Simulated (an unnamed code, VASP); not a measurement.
## Two plane-wave programs on Hg

```xyz
1
Lattice="3.0089 0.0000 0.0000 0.0000 3.0089 0.0000 0.0000 0.0000 3.0089" Properties=species:S:1:pos:R:3 pbc="T T T"
Hg    0.0000    0.0000    0.0000
```

Alike in both runs: functional r2SCAN; k mesh 11 × 11 × 11; occupations fermi-dirac, width 0.1 eV; no spin polarisation.

The unnamed code relaxed the structure, and its values are those at the end. VASP's run is a single point on that final structure, the one shown.

|  | VASP | unnamed code |
| --- | --- | --- |
| version | VASP 6.6.1 | unnamed code |
| potentials or method | VASP PAW PBE potentials, release 64 (Hg) | plane waves (500 eV) with PAW, scalar-relativistic |
| plane-wave cutoff (eV) | 520 | 500 |
| valence electrons in the cell | 12 | 20 |

|  | VASP | unnamed code | unnamed code less VASP |
| --- | --- | --- | --- |
| pressure (GPa) | 0.4 | 0.0 | -0.38 |

VASP's potentials were made for PBE, not for r2SCAN. With one functional, cell and mesh, what is left measures potentials, basis and numerics. VASP's potentials hold 12 valence electrons a cell and the unnamed code's 20, so a difference there can come from the potentials and not from the codes.

Spin-orbit coupling is off throughout.

Cost of the runs:

- unnamed code: 15 s of wall time on 1 thread of an Intel Xeon Platinum 8259CL (Skylake/Cascade Lake), started by `dft run input.yaml --threads 1 --pin off --max-ram 3584MiB --backend cpu --events-out ev --progress --plain --runs-dir out`.

Each time is that of a single run on a shared host, so it is rough. The unnamed code's time covers its whole relaxation, of 5 steps. The unnamed code was a development build. These times show the scale of the cost.
